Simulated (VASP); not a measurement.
Here is a VASP 6.6.1 calculation.

INCAR

```
PREC = Accurate
ENCUT = 520
EDIFF = 1E-6
ISMEAR = 1
SIGMA = 0.15
LREAL = False
LASPH = True
NELM = 80
ALGO = Normal
ISIF = 2
LWAVE = False
LCHARG = True
GGA = PE
LELF = True
LVHAR = True
NBANDS = 11
```

KPOINTS

```
regular mesh
0
Gamma
  16 16 16
```

File POSCAR:

```
Hf
1.0
   -1.7735988343      1.7735988343      1.7735988343
    1.7735988343     -1.7735988343      1.7735988343
    1.7735988343      1.7735988343     -1.7735988343
Hf
1
Direct
    0.0000000000      0.0000000000      0.0000000000
```

Potentials or basis: VASP PAW PBE potentials, release 64 (Hf_pv).

Command:

```sh
$ cat potpaw_PBE.64/Hf_pv/POTCAR > POTCAR
$ mpirun -np 1 vasp_std > vasp.out
```

(1) Estimate the pressure.

(2) What does it give for the band gap on the k mesh?

## Answers

(1) -0.6 GPa.

(2) zero (band 5 reaches 6.13 eV, above the bottom of band 6 at 3.85 eV).

Caveat: spin-orbit coupling is left out, which moves the levels of the heavy elements.

Run time: the PBE single point behind this needed 35 s (wall time) on one MPI rank of Intel Xeon 6975P-C. The host was shared, so the time is rough.
